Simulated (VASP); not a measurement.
Runs of VASP 6.6.1 on Mg3PN. The structure is that of space group Pm-3m (No. 221), or close to it. The cells are those of the table. 

```csv
task,level,potentials or basis,cell,cutoff (eV),smearing,gap on the mesh (eV),pressure (GPa),relaxed volume (Å³/atom)
dielectric tensor,PBE,"VASP PAW PBE potentials, release 64 (P, N, Mg)","a = 4.152 Å, 5 atoms",520,gaussian 0.01 eV,1.76,-,-
single point,LDA,"VASP PAW LDA potentials, release 64 (P, N, Mg)","a = 4.152 Å, 5 atoms",520,gaussian 0.01 eV,1.68,-3.8,-
relaxation of cell and atoms,r2SCAN,"VASP PAW PBE potentials, release 64 (P, N, Mg)","relaxed from a = 4.183 Å, 5 atoms",600,fermi-dirac 0.02 eV,2.19,0.0,(a)
relaxation of cell and atoms,LDA,"VASP PAW LDA potentials, release 64 (P, N, Mg)","relaxed from a = 4.183 Å, 5 atoms",600,fermi-dirac 0.02 eV,1.66,0.0,13.76
single point,r2SCAN,"VASP PAW PBE potentials, release 64 (P, N, Mg)","a = 4.152 Å, 5 atoms",520,fermi-dirac 0.02 eV,2.19,-0.5,-
relaxation of cell and atoms,PBEsol,"VASP PAW PBE potentials, release 64 (P, N, Mg)","relaxed from a = 4.183 Å, 5 atoms",600,fermi-dirac 0.02 eV,1.70,0.0,(b)
```

Alike in all rows: no spin polarisation; k mesh 6 × 6 × 6.

Question: Estimate the missing entries.

Answer: (a) 14.25; (b) 14.29.

Caveats: the PAW data sets were made with another functional, which shifts forces and pressure a little (at least some runs); the cell stands under tension (at least some runs).

A k mesh can miss the band edges.

Timing: 6 timed runs behind this (inputs of 5 atoms) took 8.9 s to 2 min of wall time each (median 32 s), on one MPI rank of Intel Xeon 8481C. Of these: LDA single point, 8.9 s; LDA cell relaxation, 21 s; PBEsol cell relaxation, 27 s; r2SCAN single point, 37 s; r2SCAN cell relaxation, 2 min. Launch command: `mpirun -np 1 vasp_std > vasp.out`. The times give a sense of scale, and aren't a controlled comparison. The hosts were shared with other jobs.
